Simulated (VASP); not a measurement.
Here is a VASP 6.6.1 calculation.

Contents of INCAR:

```
PREC     = Accurate       # precision mode
ENCUT    = 500            # plane-wave cutoff, eV
EDIFF    = 1E-6           # SCF threshold, eV
ISMEAR   = 0              # smearing method
SIGMA    = 0.1            # smearing width, eV
LREAL    = False          # projectors in reciprocal space
LASPH    = True           # aspherical terms in the spheres
NELM     = 200            # most SCF steps
ALGO     = Normal         # electronic algorithm
ISIF     = 2              # what is computed and relaxed
LWAVE    = False          # write WAVECAR
LCHARG   = False          # write CHGCAR
ISPIN    = 2              # spin polarisation
MAGMOM   = 1 -1 0 0 0 0   # initial moments
LORBIT   = 11             # projections on sites
LMAXMIX  = 4              # l up to which the mixer works
GGA      = PE             # functional
NBANDS   = 38             # bands
GGA_COMPAT= False
```

File KPOINTS:

```
Automatic mesh
0
Gamma
  4 4 4
```

POSCAR

```
TiMoSe4
1.0
    0.0000000000      3.9231038304      3.9231038304
    3.9231038304      0.0000000000      3.9231038304
    3.9231038304      3.9231038304      0.0000000000
Ti Mo Se
1 1 4
Direct
    0.0000000000      0.0000000000      0.0000000000
    0.2500000000      0.2500000000      0.2500000000
    0.6249234519      0.6249234519      0.1252296444
    0.6249234519      0.6249234519      0.6249234519
    0.6249234519      0.1252296444      0.6249234519
    0.1252296444      0.6249234519      0.6249234519
```

Potentials or basis: VASP PAW PBE potentials, release 64 (Ti_sv, Mo_sv, Se).

The run is started by

```bash
$ cat potpaw_PBE.64/Ti_sv/POTCAR potpaw_PBE.64/Mo_sv/POTCAR potpaw_PBE.64/Se/POTCAR > POTCAR
$ mpirun -np 1 vasp_std > vasp.out
```

Problem. Estimate the pressure.

Solution. 0.1 GPa.

Problem. What does it give for the net moment?

Solution. -0.87 μB per cell.

Problem. Predict the site moments.

Solution. Ti +1.11; Mo -2.19; Se +0.03 μB.

The PBE single point behind this (6 atoms in its input) took 4.2 min on one MPI rank of virtual AMD Turin. The host was shared with other jobs, which can slow a run.
